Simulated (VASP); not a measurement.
Na: relaxation of cell and atoms with PBE+D3(BJ)

The system is Na.

```
Na
1.0
     3.13199   -1.83097   -0.04079
     3.13199    1.83097   -0.04079
    -2.24997    0.00000    8.92878
Na
3
Direct
  0.00000 0.00000 0.00000
  0.22673 0.22673 0.66667
  0.77327 0.77327 0.33333
```

| Item | Value |
| --- | --- |
| Program | VASP 6.6.1 |
| Task | relaxation of cell and atoms |
| Functional | PBE |
| Dispersion | D3(BJ) |
| Potentials or basis | VASP PAW PBE potentials, release 64 (Na_pv) |
| Cutoff | 500 eV |
| k mesh | 14 × 14 × 6 |
| Occupations | gaussian, width 0.1 eV |
| Spin | no spin polarisation |
| Dipole correction | no |
| Further INCAR settings | ALGO = Normal; EDIFF = 1e-07; IBRION = 2; EDIFFG = -0.005; NSW = 100; ISIF = 3 |

| Quantity | Value |
| --- | --- |
| Relaxed volume | 33.95 Å³/atom |
| Relaxed cell | a = 3.625 Å, b = 3.625 Å, c = 9.204 Å, α = 102.81°, β = 102.81°, γ = 60.65° |
| Space group after relaxing (to 0.1 Å) | C2/m (No. 12) |
| Energy gained by relaxing | 0.0 meV/atom |
| Ionic steps | 3 |
| Pressure after relaxing | 0.0 GPa |
| Band gap on the k mesh | zero (an odd number of electrons rules out a gap without spin polarisation) |
| Dispersion energy per atom | -0.167 eV |

Final structure:
```
CELL_PARAMETERS angstrom
3.12837 -1.83001 -0.04082
3.12837 1.83001 -0.04082
-2.24749 0.00000 8.92512
ATOMIC_POSITIONS crystal
Na 0.00000 0.00000 0.00000
Na 0.22673 0.22673 0.66667
Na 0.77327 0.77327 0.33333
```

Levels at points of the mesh, in eV from the Fermi level:
| k point | band 9 | band 10 | band 11 | band 12 | band 13 | band 14 |
| --- | --- | --- | --- | --- | --- | --- |
| (0.00, 0.00, 0.00) | -24.84 | -3.47 | -1.54 | -1.54 | 3.98 | 3.98 |
| (0.50, 0.00, 0.00) | -24.84 | 0.28 | 0.43 | 1.26 | 1.77 | 2.83 |
| (0.50, 0.50, 0.00) | -24.84 | 0.55 | 0.66 | 0.91 | 1.34 | 3.72 |
| (0.00, 0.00, 0.50) | -24.84 | -2.98 | -2.98 | 0.57 | 1.06 | 7.87 |
| (0.50, 0.00, 0.50) | -24.84 | 0.41 | 0.51 | 0.96 | 1.44 | 3.35 |
| (0.50, 0.50, 0.50) | -24.84 | 0.30 | 0.47 | 1.54 | 2.02 | 2.63 |

Wall time 10 min on 1 thread of Oxide Virtual Turin-like Processor, on a shared host, peak memory 0.43 GiB.
